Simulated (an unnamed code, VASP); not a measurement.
**One calculation of Zn36H2SO36, two programs**

```
CELL_PARAMETERS angstrom
9.75000 0.00000 0.00000
0.00000 10.41400 0.00000
0.00000 0.00000 22.06736
ATOMIC_POSITIONS crystal
Zn 0.16667 0.00000 0.11329
Zn 0.00000 0.25000 0.15580
Zn 0.99830 0.00022 0.24296
Zn 0.16504 0.25624 0.28231
Zn 0.15777 0.00265 0.37035
Zn 0.99914 0.27248 0.39783
Zn 0.16667 0.50000 0.11329
Zn 0.00000 0.75000 0.15580
Zn 0.99847 0.50618 0.24289
Zn 0.16927 0.75127 0.28627
Zn 0.16593 0.50715 0.37432
Zn 0.99787 0.76701 0.40157
Zn 0.50000 0.00000 0.11329
Zn 0.33333 0.25000 0.15580
Zn 0.33092 0.00416 0.24126
Zn 0.50036 0.25199 0.28129
Zn 0.51099 0.99731 0.36769
Zn 0.33529 0.27756 0.39558
Zn 0.50000 0.50000 0.11329
Zn 0.33333 0.75000 0.15580
Zn 0.33269 0.50350 0.24237
Zn 0.50015 0.75442 0.28023
Zn 0.50364 0.50868 0.36930
Zn 0.34583 0.73879 0.41778
Zn 0.83333 0.00000 0.11329
Zn 0.66667 0.25000 0.15580
Zn 0.67055 0.00199 0.24224
Zn 0.83415 0.25424 0.28313
Zn 0.83152 0.99706 0.37707
Zn 0.66535 0.26817 0.39733
Zn 0.83333 0.50000 0.11329
Zn 0.66667 0.75000 0.15580
Zn 0.66825 0.50350 0.24245
Zn 0.82914 0.75231 0.28795
Zn 0.83019 0.50626 0.37610
Zn 0.65166 0.75898 0.41857
O 0.16667 0.18850 0.11329
O 0.00000 0.43850 0.15580
O 0.99999 0.19065 0.24313
O 0.16569 0.44581 0.28519
O 0.16824 0.19230 0.37107
O 0.99987 0.44834 0.41277
O 0.16667 0.68850 0.11329
O 0.00000 0.93850 0.15580
O 0.99891 0.69571 0.24572
O 0.16761 0.94278 0.28499
O 0.17329 0.69922 0.37571
O 0.00213 0.94531 0.41530
O 0.50000 0.18850 0.11329
O 0.33333 0.43850 0.15580
O 0.33124 0.19310 0.24297
O 0.50025 0.44104 0.28244
O 0.49749 0.18799 0.36959
O 0.33666 0.45226 0.41125
O 0.50000 0.68850 0.11329
O 0.33333 0.93850 0.15580
O 0.33050 0.69230 0.24202
O 0.49879 0.94559 0.28164
O 0.50036 0.69633 0.36306
O 0.33363 0.94037 0.41160
O 0.83333 0.18850 0.11329
O 0.66667 0.43850 0.15580
O 0.66833 0.19158 0.24291
O 0.83351 0.44440 0.28596
O 0.83387 0.18957 0.37081
O 0.66268 0.44364 0.41252
O 0.83333 0.68850 0.11329
O 0.66667 0.93850 0.15580
O 0.66962 0.69236 0.24210
O 0.83360 0.94298 0.28642
O 0.82468 0.69690 0.37676
O 0.66391 0.94352 0.41378
S 0.49488 0.71381 0.50124
H 0.49554 0.58430 0.49464
H 0.33805 0.97279 0.45282
```

Alike in both runs: task single point; functional RPBE; k mesh 1 × 1 × 1; occupations gaussian, width 0.03 eV; no spin polarisation.

|  | VASP | unnamed code |
| --- | --- | --- |
| version | VASP 6.6.1 | unnamed code |
| potentials or method | VASP PAW PBE potentials, release 64 (Zn, O, S, H) | scalar-relativistic, plane waves, PAW |
| plane-wave cutoff (eV) | 520 | 420 |
| valence electrons in the cell | 656 | 656 |

The unnamed code gave:

* rms of the force components (eV/Å): 0.327

Q: Which values does VASP return?

A: rms of the force components (eV/Å): 0.323.

VASP's potentials were made for PBE, not for RPBE.

Cost of the runs:

|  | VASP | unnamed code |
| --- | --- | --- |
| wall time | not given | 12 s |
| run on | 1 core | 8 threads |
| processor | Intel Xeon Platinum 8375C (Ice Lake) | AMD EPYC 7R43 (Zen 3) |
| launch command | `mpirun -np 1 vasp_gam > vasp.out` | `dft run input.yaml --threads 8 --pin off --max-ram 15360MiB --backend cpu --events-out ev --progress --plain --runs-dir out` |

Each run was timed once on a host shared with other jobs, which can slow it. A run may also have computed things that aren't shown. The unnamed code was a development build. These times show the scale of the cost.
